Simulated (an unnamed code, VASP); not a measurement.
## Sn: VASP beside the unnamed code

```
CELL_PARAMETERS angstrom
0.00000 3.23334 3.23334
3.23334 0.00000 3.23334
3.23334 3.23334 0.00000
ATOMIC_POSITIONS crystal
Sn 0.25000 0.25000 0.25000
Sn 0.00000 0.00000 0.00000
```

Alike in both runs: task electric field gradients; functional PBE exchange alone; k mesh 7 × 7 × 7; occupations methfessel-paxton of order 1, width 0.1 eV; non-collinear spin, spin-orbit coupling.

|  | VASP | unnamed code |
| --- | --- | --- |
| version | VASP 6.6.1 | unnamed code |
| potentials or method | VASP PAW PBE potentials, release 64 (Sn_d) | unnamed-code PAW |
| plane-wave cutoff (eV) | 400 | 420 |
| valence electrons in the cell | 28 | 28 |

```tsv
	VASP	unnamed code	unnamed code less VASP
pressure (GPa)	10.8	10.9	+0.01
```

VASP's potentials were made for PBE, not for PBE exchange alone.

Cost of the runs:

- unnamed code: 7 s of wall time on 1 thread of an Arm Neoverse V2, started by `dft run input.yaml --threads 1 --pin off --max-ram 2560MiB --backend cpu --events-out ev --progress --plain --runs-dir out`.

Each time is that of a single run on a host shared with other jobs, which can slow it. A run may also have computed things that aren't shown. The unnamed code was a development build.
